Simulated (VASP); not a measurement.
Pt:

```
CELL_PARAMETERS angstrom
0.00000 1.97158 1.97158
1.97158 0.00000 1.97158
1.97158 1.97158 0.00000
ATOMIC_POSITIONS crystal
Pt 0.00000 0.00000 0.00000
```

```yaml
Program: VASP 6.6.1
Task: relaxation of cell and atoms
Functional: PBE
Potentials_or_basis: VASP PAW PBE potentials, release 64 (Pt)
Cutoff: 500 eV
k_mesh: 17 × 17 × 17
Occupations: methfessel-paxton, width 0.1 eV
Spin: no spin polarisation
```

At the start: pressure 4.8 GPa; volume 15.33 Å³/atom.

Q: Where does the relaxation end?

A: Over 4 steps the energy falls by 4.1 meV/atom and the volume is 15.61 Å³/atom (+1.8 %); space group Fm-3m (No. 225, to 0.1 Å) before and after.

The path:
```
step  energy change (eV)  largest force (eV/Å)  pressure (GPa)  volume (Å³)
   1              0.0000                0.0000            4.77        15.33
   2              0.0215                0.0000          -10.32        16.36
   3             -0.0041                0.0000           -0.06        15.61
   4             -0.0041                0.0000            0.02        15.61
```

Final structure:
```
Pt
1.0
     0.00000    1.98349    1.98349
     1.98349    0.00000    1.98349
     1.98349    1.98349    0.00000
Pt
1
Direct
  0.00000 0.00000 0.00000
```

The PBE cell relaxation behind this took 30 s of wall time on one MPI rank of Intel Xeon 8481C. Command: `mpirun -np 1 vasp_std > vasp.out`. The host was shared, so the time is rough.
